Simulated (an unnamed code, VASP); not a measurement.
## Two plane-wave programs on Sr

```
Sr
1.0
     4.31000    0.00000    0.00000
    -2.15500    3.73257    0.00000
     0.00000    0.00000    6.94425
Sr
2
Direct
  0.33333 0.66667 0.25000
  0.66667 0.33333 0.75000
```

Change from the starting cell: strain +0.000 along x and y, -0.015 along z, atoms carried along.

Alike in both runs: task single point; functional r2SCAN; k mesh 12 × 12 × 8; occupations gaussian, width 0.15 eV; no spin polarisation.

```csv
,VASP,unnamed code
version,VASP 6.6.1,unnamed code
potentials or method,"VASP PAW PBE potentials, release 64 (Sr_sv)","scalar-relativistic, plane waves, PAW"
plane-wave cutoff (eV),520,500
valence electrons in the cell,20,20
```

```tsv
	VASP	unnamed code	unnamed code less VASP
gap on the k mesh at the Fermi level (eV)	none	none	-
pressure (GPa)	0.3	0.3	-0.02
traceless stress, the component that is largest in VASP (GPa)	0.36	0.36	-0.002
```

VASP's potentials were made for PBE, not for r2SCAN. A gap of «none» marks a metal or a gap that the smearing closes.

Cost of the runs:

- unnamed code: 19 s of wall time on 1 thread of an Arm Neoverse V2, started by `dft run input.yaml --threads 1 --pin off --max-ram 2560MiB --backend cpu --events-out ev --progress --plain --runs-dir out`.

Each time is that of a single run on a host shared with other jobs, which can slow it. A run may also have computed things that aren't shown. The unnamed code was a development build. These times show the scale of the cost.
